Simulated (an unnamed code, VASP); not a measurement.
**TaBiO in VASP and in the unnamed code**

```
CELL_PARAMETERS angstrom
0.00000 2.82194 7.41047
1.63075 0.00000 7.41047
1.63075 2.82194 0.00000
ATOMIC_POSITIONS crystal
Ta 0.36539 0.36539 0.63461
Bi 0.69468 0.69468 0.30532
O 0.93993 0.93993 0.06007
```

Change from the starting cell: species swapped into the TaNbW type (Fmm2, No. 42).

Alike in both runs: functional PBE; k mesh 5 × 5 × 5; occupations gaussian, width 0.15 eV; no spin polarisation.

The unnamed code relaxed the structure, and its values are those at the end. VASP's run is a single point on that final structure, the one shown.

|  | VASP | unnamed code |
| --- | --- | --- |
| version | VASP 6.6.1 | unnamed code |
| potentials or method | VASP PAW PBE potentials, release 64 (Ta_pv, Bi_d, O), cutoff 520 eV | scalar-relativistic, plane waves, PAW |
| valence electrons in the cell | 32 | 34 |

|  | VASP | unnamed code | unnamed code less VASP |
| --- | --- | --- | --- |
| gap on the k mesh at the Fermi level (eV) | none | none | - |
| pressure (GPa) | 0.2 | 0.0 | -0.21 |
| rms of the force components (eV/Å) | 0.042 | 0.003 | -0.0396 |

A gap of «none» marks a metal or a gap that the smearing closes. With one functional, cell and mesh, what is left measures potentials, basis and numerics. VASP's potentials hold 32 valence electrons a cell and the unnamed code's 34, so a difference there can come from the potentials and not from the codes.

The k mesh is coarse, so the values compare programs but aren't converged. Spin-orbit coupling is off throughout.

How long it took:

- unnamed code: 78 s of wall time on 1 thread of an Arm Neoverse V2, started by `dft run input.yaml --threads 1 --pin off --max-ram 2560MiB --backend cpu --events-out ev --progress --plain --runs-dir out`.

Each run was timed once on a host shared with other jobs, which can slow it. The unnamed code's time covers its whole relaxation, of 17 steps. The unnamed code was a development build. These times show the scale of the cost.
